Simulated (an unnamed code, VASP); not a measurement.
BeS in VASP and in the unnamed code

```xyz
2
Lattice="2.9414 0.0000 0.0000 0.0000 2.9414 0.0000 0.0000 0.0000 2.9414" Properties=species:S:1:pos:R:3 pbc="T T T"
Be    0.0000    0.0000    0.0000
S     1.4707    1.4707    1.4707
```

Alike in both runs: task single point; functional PBEsol; k mesh 6 × 6 × 6; occupations methfessel-paxton of order 1, width 0.2 eV; no spin polarisation.

```csv
,VASP,unnamed code
version,VASP 6.6.1,unnamed code
potentials or method,"VASP PAW PBE potentials, release 64 (Be, S)",plane waves
plane-wave cutoff (eV),600,420
valence electrons in the cell,8,8
```

|  | VASP | unnamed code | unnamed code less VASP |
| --- | --- | --- | --- |
| pressure (GPa) | -4.7 | -4.8 | -0.16 |

VASP's potentials were made for PBE, not for PBEsol. The functional is the same, so the differences come from potentials, cutoffs and numerics.

Cost of the runs:

|  | VASP | unnamed code |
| --- | --- | --- |
| wall time | not given | 0.32 s |
| run on | 1 core | 4 threads |
| processor | Intel Xeon 8259CL | Arm Neoverse V2 |
| launch command | `mpirun -np 1 vasp_std > vasp.out` | `dft run input.yaml --threads 4 --pin off --max-ram 3686MiB --backend cpu --events-out ev --progress --plain --runs-dir out` |

Each run was timed once on a host shared with other jobs, which can slow it. A time includes anything else that the run computed. The unnamed code was a development build.
